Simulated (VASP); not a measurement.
A run of VASP 6.6.1:

INCAR

```
  ALGO = Normal
  EDIFF = 1E-6
  ENCUT = 520
  GGA = PE
  ISIF = 2
  ISMEAR = 0
  LASPH = True
  LCHARG = False
  LREAL = False
  LWAVE = False
  NBANDS = 21
  NELM = 100
  PREC = Accurate
  SIGMA = 0.02
```

File KPOINTS:

```
k-points
0
Gamma
  6 6 8
```

The input POSCAR:

```
Be3Te2O
1.0
    3.0784115958     -5.3943940632      0.0015340642
    3.0784115958      5.3943940632      0.0015340642
   -2.2159485130      0.0000000000      3.3586786878
Be Te O
3 2 1
Direct
    0.9217552748      0.6694312595      0.7569191902
    0.6694312595      0.9217552748      0.7569191902
    0.2163973724      0.2163973724      0.9024681702
    0.6764368956      0.3446963116      0.0085765105
    0.3446963116      0.6764368956      0.0085765105
    0.9513192284      0.9513192284      0.8476322290
```

Potentials or basis: VASP PAW PBE potentials, release 64 (Be, Te, O).

The run is started by

```sh
$ cat potpaw_PBE.64/Be/POTCAR potpaw_PBE.64/Te/POTCAR potpaw_PBE.64/O/POTCAR > POTCAR
$ mpirun -np 1 vasp_std > vasp.out
```

Hardware: 1 thread of AMD EPYC 7R13, with other jobs on the host.

Problem. How long does it take, and how much memory?

Solution. Run time: 5.9 min on 1 thread of AMD EPYC 7R13 (shared host), peak memory 0.38 GiB. Counts: scf iterations 14, k points 89.
